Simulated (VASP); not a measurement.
# GaAs (F-43m) in VASP: a series of runs

GaAs is run at these levels: LDA; tasks: single point.

All numbers are computed with VASP 6.6.1; they aren't measurements. Logs are shortened: lines on timing, memory, paths and dates and some standing lists are left out, and cuts for length are marked.

## Step 1: The cell of the first run

Symmetry: F-43m, No. 216, cubic system. The conventional cell has a = 5.179 Å, b = 5.179 Å, c = 5.179 Å, α = 90.00°, β = 90.00°, γ = 90.00°. Ga (site symmetry -43m) has 4 As at 2.24 Å within 3.0 Å. Within 3.0 Å of As (site symmetry -43m) lie 4 Ga at 2.24 Å.

## Step 2: Single point, LDA

INCAR reads:

```
PREC = Accurate
ENCUT = 500
EDIFF = 1E-6
ISMEAR = 0
SIGMA = 0.01
LREAL = F
LASPH = T
NELM = 120
ALGO = Normal
ISIF = 2
LWAVE = F
LCHARG = F
GGA = CA
NBANDS = 16
GGA_COMPAT = F
```

KPOINTS reads:

```
regular mesh
0
Gamma
  12 12 12
```

POSCAR reads:

```
GaAs
1.0
    0.0000000000      2.5896326162      2.5896326162
    2.5896326162      0.0000000000      2.5896326162
    2.5896326162      2.5896326162      0.0000000000
Ga As
1 1
Direct
    0.0000000000      0.0000000000      0.0000000000
    0.7500000000      0.7500000000      0.7500000000
```

Potentials or basis: VASP PAW LDA potentials, release 64 (Ga_d, As).

The run is started by

```console
cat potpaw_LDA.64/Ga_d/POTCAR potpaw_LDA.64/As/POTCAR > POTCAR
mpirun -np 1 vasp_std > vasp.out
```

OUTCAR:

```text
PREC = Accurate
   ENCUT = 500
   EDIFF = 1E-6
   ISMEAR = 0
   LREAL = F
   LASPH = T
   NELM = 120
   ISIF = 2
   GGA = CA

 ion  position               nearest neighbor table
   1  0.000  0.000  0.000-   2 2.24   2 2.24   2 2.24   2 2.24
   2  0.750  0.750  0.750-   1 2.24   1 2.24   1 2.24   1 2.24

  LATTYP: Found a face centered cubic cell.
 ALAT       =     5.1792652324

  Lattice vectors:

 A1 = (   0.0000000000,   2.5896326162,   2.5896326162)
 A2 = (   2.5896326162,   0.0000000000,   2.5896326162)
 A3 = (   2.5896326162,   2.5896326162,   0.0000000000)

Analysis of symmetry for initial positions (statically):
=====================================================================
 Subroutine PRICEL returns:
 Original cell was already a primitive cell.

 Routine SETGRP: Setting up the symmetry group for a
 face centered cubic supercell.

 Subroutine GETGRP returns: Found 24 space group operations
 (whereof 24 operations were pure point group operations)
 out of a pool of 48 trial point group operations.

The static configuration has the point symmetry T_d .

Analysis of symmetry for dynamics (positions and initial velocities):
=====================================================================
 Subroutine PRICEL returns:
 Original cell was already a primitive cell.

 Routine SETGRP: Setting up the symmetry group for a
 face centered cubic supercell.

 Subroutine GETGRP returns: Found 24 space group operations
 (whereof 24 operations were pure point group operations)
 out of a pool of 48 trial point group operations.

The dynamic configuration has the point symmetry T_d .

 Subroutine INISYM returns: Found 24 space group operations
 (whereof 24 operations are pure point group operations),
 and found     1 'primitive' translations

----------------------------------------------------------------------------------------

                                     Primitive cell

  volume of cell :      34.7332

  direct lattice vectors                    reciprocal lattice vectors
     0.000000000  2.589632616  2.589632616    -0.193077581  0.193077581  0.193077581
     2.589632616  0.000000000  2.589632616     0.193077581 -0.193077581  0.193077581
     2.589632616  2.589632616  0.000000000     0.193077581  0.193077581 -0.193077581

  length of vectors
     3.662293567  3.662293567  3.662293567     0.334420179  0.334420179  0.334420179

  position of ions in fractional coordinates (direct lattice)
     0.000000000  0.000000000  0.000000000
     0.750000000  0.750000000  0.750000000

  ion indices of the primitive-cell ions
   primitive index   ion index
                 1           1
                 2           2

----------------------------------------------------------------------------------------

 KPOINTS: regular mesh

Automatic generation of k-mesh.
 Grid dimensions read from file:
 generate k-points for:   12   12   12

 Generating k-lattice:

  Cartesian coordinates                     Fractional coordinates (reciprocal lattice)
    -0.016089798  0.016089798  0.016089798     0.083333333  0.000000000  0.000000000
     0.016089798 -0.016089798  0.016089798     0.000000000  0.083333333  0.000000000
     0.016089798  0.016089798 -0.016089798     0.000000000  0.000000000  0.083333333

  Length of vectors
     0.027868348  0.027868348  0.027868348

  Shift w.r.t. Gamma in fractional coordinates (k-lattice)
     0.000000000  0.000000000  0.000000000

 Subroutine IBZKPT returns following result:
 ===========================================

 Found     72 irreducible k-points:

 Following reciprocal coordinates:
            Coordinates               Weight
  0.000000  0.000000  0.000000      1.000000
  0.083333  0.000000  0.000000      8.000000
  0.166667  0.000000  0.000000      8.000000
  0.250000  0.000000  0.000000      8.000000
  0.333333  0.000000  0.000000      8.000000
  0.416667  0.000000  0.000000      8.000000
[... 16 lines left out ...]
  0.500000  0.166667  0.000000     24.000000
 -0.416667  0.166667  0.000000     24.000000
 [... further k-points ...]
   k-points           NKPTS =     72   k-points in BZ     NKDIM =     72   number of bands    NBANDS=     16
   number of dos      NEDOS =    301   number of ions     NIONS =      2
   total plane-waves  NPLWV =  21952
   dimension x,y,z NGX =    28 NGY =   28 NGZ =   28
   dimension x,y,z NGXF=    56 NGYF=   56 NGZF=   56
   ions per type =               1   1
   NGX,Y,Z   is equivalent  to a cutoff of  12.71, 12.71, 12.71 a.u.
   NGXF,Y,Z  is equivalent  to a cutoff of  25.42, 25.42, 25.42 a.u.
 SYSTEM =  unknown system
   PREC   = accura    normal or accurate (medium, high low for compatibility)
   ISTART =      0    job   : 0-new  1-cont  2-samecut
   ICHARG =      2    charge: 1-file 2-atom 10-const
   ISPIN  =      1    spin polarized calculation?
   LNONCOLLINEAR =      F non collinear calculations
   LSORBIT =      F    spin-orbit coupling
   LASPH  =      T    aspherical Exc in radial PAW
   ENCUT  =  500.0 eV  36.75 Ry    6.06 a.u.   6.68  6.68  6.68*2*pi/ulx,y,z
   NELM   =    120;   NELMIN=  2; NELMDL= -5     # of ELM steps
   EDIFF  = 0.1E-05   stopping-criterion for ELM
   LREAL  =      F    real-space projection
   EDIFFG = 0.1E-04   stopping-criterion for IOM
   NSW    =      0    number of steps for IOM
   IBRION =     -1    ionic relax: 0-MD 1-quasi-New 2-CG
   NFREE  =      0    steps in history (QN), initial steepest desc. (CG)
   ISIF   =      2    stress and relaxation
   ISYM   =      2    0-nonsym 1-usesym 2-fastsym
   POTIM  = 0.5000    time-step for ionic-motion
   TEBEG  =    0.0;   TEEND  =   0.0 temperature during run
   PSTRESS=    0.0 pullay stress
   NELECT =      18.0000    total number of electrons
   NUPDOWN=      -1.0000    fix difference up-down
   EMIN   =  10.00;   EMAX   =-10.00  energy-range for DOS
   EFERMI =   0.00;   METHOD = LEGACY
   ISMEAR =     0;   SIGMA  =   0.01  broadening in eV -4-tet -1-fermi 0-gaus
   EFERMI_NEDOS =   21; number of points for ismear=-14 and -15
   IALGO  =     38    algorithm
   IMIX   =      4    mixing-type and parameters
     AMIX     =   0.40;   BMIX     =  1.00
     AMIX_MAG =   1.60;   BMIX_MAG =  1.00
  volume/ion in A,a.u.               =      17.37       117.20
  Fermi-wavevector in a.u.,A,eV,Ry     =   1.314975  2.484943 23.526642  1.729159
  Thomas-Fermi vector in A             =   2.445190
   LORBIT       =      0    0 simple, 1 ext, 2 COOP (PROOUT), +10 PAW based schemes
   GGA     = CA    functional components
   LHFCALC =     F    Hartree Fock is set to
   AEXX    =    0.0000 exact exchange contribution
   IVDW    =     0    specifies the selected vdW correction
   LEPSILON=     F    determine dielectric tensor
   LRPA    =     F    only Hartree local field effects (RPA)
 non-spin polarized calculation
 Gauss-broadening in eV      SIGMA  =   0.01
  energy-cutoff  :      500.00
  volume of cell :       34.73
 maximum number of plane-waves:       903
   NGX = 13   NGY = 13   NGZ = 13

 number of electron      18.0000012 magnetization

 Free energy of the ion-electron system (eV)
  ---------------------------------------------------
  ext. energy  EPLUGINS =         0.00000000
  ---------------------------------------------------
  free energy    TOTEN  =        -8.91279700 eV

  energy without entropy =       -8.91279700  energy(sigma->0) =       -8.91279700

 E-fermi :   6.8070     XC(G=0): -11.1259

 val. band max:        6.7220224130   @ k =   0.0000   0.0000   0.0000
 cond. band min:       7.4621272892   @ k =   0.5000   0.5000   0.0000
 fundamental gap:      0.7401048762
 Fermi energy:         6.8069686353

 k-point     1 :       0.0000    0.0000    0.0000
  band No.  band energies     occupation
      1      -8.9677      2.00000
      2      -8.9677      2.00000
      3      -8.9677      2.00000
      4      -8.7999      2.00000
      5      -8.7999      2.00000
      6      -8.2873      2.00000
[... 8 lines left out ...]
     15      17.5601      0.00000
     16      17.5601      0.00000

 k-point     2 :       0.0833    0.0000    0.0000
  band No.  band energies     occupation
      1      -8.9980      2.00000
      2      -8.9639      2.00000
      3      -8.9639      2.00000
      4      -8.8004      2.00000
      5      -8.8004      2.00000
      6      -8.1562      2.00000
[... 8 lines left out ...]
     15      16.7501      0.00000
     16      16.7501      0.00000

 k-point     3 :       0.1667    0.0000    0.0000
  band No.  band energies     occupation
      1      -9.0554      2.00000
      2      -8.9540      2.00000
      3      -8.9540      2.00000
      4      -8.8009      2.00000
      5      -8.8009      2.00000
      6      -7.7990      2.00000
[... 8 lines left out ...]
     15      16.0468      0.00000
     16      16.2983      0.00000

 k-point     4 :       0.2500    0.0000    0.0000
  band No.  band energies     occupation
      1      -9.1082      2.00000
      2      -8.9421      2.00000
      3      -8.9421      2.00000
      4      -8.8001      2.00000
      5      -8.8001      2.00000
      6      -7.2591      2.00000
[... 8 lines left out ...]
     15      16.0923      0.00000
     16      16.0923      0.00000

 k-point     5 :       0.3333    0.0000    0.0000
  band No.  band energies     occupation
      1      -9.1486      2.00000
      2      -8.9323      2.00000
      3      -8.9323      2.00000
      4      -8.7969      2.00000
      5      -8.7969      2.00000
      6      -6.5818      2.00000
[... 8 lines left out ...]
     15      16.9960      0.00000
     16      16.9960      0.00000

 k-point     6 :       0.4167    0.0000    0.0000
  band No.  band energies     occupation
      1      -9.1741      2.00000
      2      -8.9268      2.00000
      3      -8.9268      2.00000
      4      -8.7930      2.00000
      5      -8.7930      2.00000
      6      -5.8914      2.00000
[... 8 lines left out ...]
     15      18.4878      0.00000
     16      18.4878      0.00000

 k-point     7 :       0.5000    0.0000    0.0000
  band No.  band energies     occupation
      1      -9.1828      2.00000
      2      -8.9251      2.00000
      3      -8.9251      2.00000
      4      -8.7912      2.00000
      5      -8.7912      2.00000
      6      -5.5454      2.00000
[... 8 lines left out ...]
     15      19.8602      0.00000
     16      19.8602      0.00000

 k-point     8 :       0.0833    0.0833    0.0000
  band No.  band energies     occupation
      1      -9.0092      2.00000
      2      -8.9605      2.00000
      3      -8.9605      2.00000
      4      -8.8037      2.00000
      5      -8.7981      2.00000
      6      -8.1146      2.00000
[... 8 lines left out ...]
     15      15.9540      0.00000
     16      17.6863      0.00000

 k-point     9 :       0.1667    0.0833    0.0000
  band No.  band energies     occupation
      1      -9.0531      2.00000
      2      -8.9527      2.00000
      3      -8.9508      2.00000
      4      -8.8077      2.00000
      5      -8.7966      2.00000
      6      -7.8376      2.00000
[... 8 lines left out ...]
     15      16.7253      0.00000
     16      17.1890      0.00000
[... 172 lines left out ...]
 k-point    19 :       0.1667    0.1667    0.0000
  band No.  band energies     occupation
      1      -9.0794      2.00000
      2      -8.9406      2.00000
      3      -8.9406      2.00000
      4      -8.8165      2.00000
      5      -8.7931      2.00000
      6      -7.6511      2.00000
[... 8 lines left out ...]
     15      17.4985      0.00000
     16      18.0644      0.00000

 k-point    20 :       0.2500    0.1667    0.0000
  band No.  band energies     occupation
      1      -9.1140      2.00000
      2      -8.9296      2.00000
      3      -8.9273      2.00000
      4      -8.8231      2.00000
      5      -8.7902      2.00000
      6      -7.2568      2.00000
[... 8 lines left out ...]
     15      18.0271      0.00000
     16      18.4076      0.00000

 k-point    21 :       0.3333    0.1667    0.0000
  band No.  band energies     occupation
      1      -9.1454      2.00000
      2      -8.9222      2.00000
      3      -8.9154      2.00000
      4      -8.8245      2.00000
      5      -8.7877      2.00000
      6      -6.6862      2.00000
[... 8 lines left out ...]
     15      18.3372      0.00000
     16      18.4932      0.00000

 k-point    22 :       0.4167    0.1667    0.0000
  band No.  band energies     occupation
      1      -9.1689      2.00000
      2      -8.9182      2.00000
      3      -8.9079      2.00000
      4      -8.8200      2.00000
      5      -8.7865      2.00000
      6      -6.0049      2.00000
[... 8 lines left out ...]
     15      19.2757      0.00000
     16      19.6726      0.00000

 k-point    23 :       0.5000    0.1667    0.0000
  band No.  band energies     occupation
      1      -9.1816      2.00000
      2      -8.9171      2.00000
      3      -8.9054      2.00000
      4      -8.8119      2.00000
      5      -8.7886      2.00000
      6      -5.3982      2.00000
[... 8 lines left out ...]
     15      19.8564      0.00000
     16      19.8638      0.00000

 k-point    24 :      -0.4167    0.1667    0.0000
  band No.  band energies     occupation
      1      -9.1821      2.00000
      2      -8.9177      2.00000
      3      -8.9073      2.00000
      4      -8.8042      2.00000
      5      -8.7948      2.00000
      6      -5.2864      2.00000
[... 8 lines left out ...]
     15      17.9520      0.00000
     16      18.9171      0.00000

 [... further k-points ...]
[... 5 lines left out ...]
  --------------------------------------------------------------------------------------
  -------------------------------------------------------------------------------------
  Total        6.6882221      6.6882221      6.6882221      0.0000000      0.0000000      0.0000000
  in kB      308.5153696    308.5153696    308.5153696      0.0000000      0.0000000      0.0000000
  external PRESSURE =     308.5153696 kB  Pullay stress =       0.0000000 kB

 VOLUME and BASIS-vectors are now :
 -----------------------------------------------------------------------------
  energy-cutoff  :      500.00
  volume of cell :       34.73
      direct lattice vectors                 reciprocal lattice vectors
     0.000000000  2.589632616  2.589632616    -0.193077581  0.193077581  0.193077581
     2.589632616  0.000000000  2.589632616     0.193077581 -0.193077581  0.193077581
     2.589632616  2.589632616  0.000000000     0.193077581  0.193077581 -0.193077581

 POSITION                                       TOTAL-FORCE (eV/Angst)
 -----------------------------------------------------------------------------------
      0.00000      0.00000      0.00000         0.000000      0.000000      0.000000
      3.88445      3.88445      3.88445        -0.000000     -0.000000     -0.000000
 -----------------------------------------------------------------------------------
    total drift:                               -0.000001     -0.000001     -0.000001

  FREE ENERGIE OF THE ION-ELECTRON SYSTEM (eV)
  ---------------------------------------------------
  free  energy   TOTEN  =        -8.9127970038 eV

  energy  without entropy=       -8.9127970038  energy(sigma->0) =       -8.91279700
```

It took 28 s on 1 thread of Intel Xeon 8481C, shared host; peak memory 0.17 GiB.

Results:

```yaml
Free_energy: -8.9128 eV
Pressure: 30.9 GPa
Band_gap_on_the_k_mesh: 0.74 eV (least direct gap 2.46 eV)
```

Caveat: the cell stands under pressure; semilocal functionals underestimate gaps, and a narrow one can read as zero.

## Step 3: Single point, LDA

This run uses another cell than the first one, of 22.59 Å³/atom.

INCAR reads:

```
ALGO     = Normal         # electronic algorithm
EDIFF    = 1E-6           # SCF threshold, eV
ENCUT    = 500            # plane-wave cutoff, eV
GGA_COMPAT= False        
ISIF     = 2              # what is computed and relaxed
ISMEAR   = 0              # smearing method
LASPH    = True           # aspherical terms in the spheres
LCHARG   = True           # write CHGCAR
LELF     = True           # ELF
LREAL    = False          # projectors in reciprocal space
LVHAR    = True         
LWAVE    = False          # write WAVECAR
NBANDS   = 16             # bands
NELM     = 120            # most SCF steps
PREC     = Accurate       # precision mode
SIGMA    = 0.1            # smearing width, eV
```

KPOINTS reads:

```
k-points
0
Gamma
  6 6 6
```

POSCAR reads:

```
GaAs
1.0
    0.0000000000      2.8268500000      2.8268500000
    2.8268500000      0.0000000000      2.8268500000
    2.8268500000      2.8268500000      0.0000000000
Ga As
1 1
Direct
    0.0000000000      0.0000000000      0.0000000000
    0.7500000000      0.7500000000      0.7500000000
```

Potentials or basis: VASP PAW LDA potentials, release 64 (Ga_d, As).

The run is started by

```console
cat potpaw_LDA.64/Ga_d/POTCAR potpaw_LDA.64/As/POTCAR > POTCAR
mpirun -np 1 vasp_std > vasp.out
```

Wall time 12 s (1 thread of Intel Xeon 8481C, shared host); peak memory 0.15 GiB.

The run converged. Its results:

| Property | Result |
| --- | --- |
| Free energy | -9.6096 eV |
| Pressure | -1.6 GPa |
| Band gap on the k mesh | 0.33 eV |

Levels at points of the mesh, in eV from the valence-band top:
```
           k point  band 6  band 7  band 8  band 9  band 10  band 11  band 12  band 13
(0.00, 0.00, 0.00)  -12.77    0.00    0.00    0.00     0.33     3.67     3.67     3.67
(0.50, 0.00, 0.00)  -11.00   -6.70   -1.15   -1.15     0.86     4.57     4.57     7.56
(0.50, 0.50, 0.00)  -10.26   -6.88   -2.69   -2.69     1.33     1.55    10.04    10.04
```

Caveat: semilocal functionals underestimate gaps, and a narrow one can read as zero.
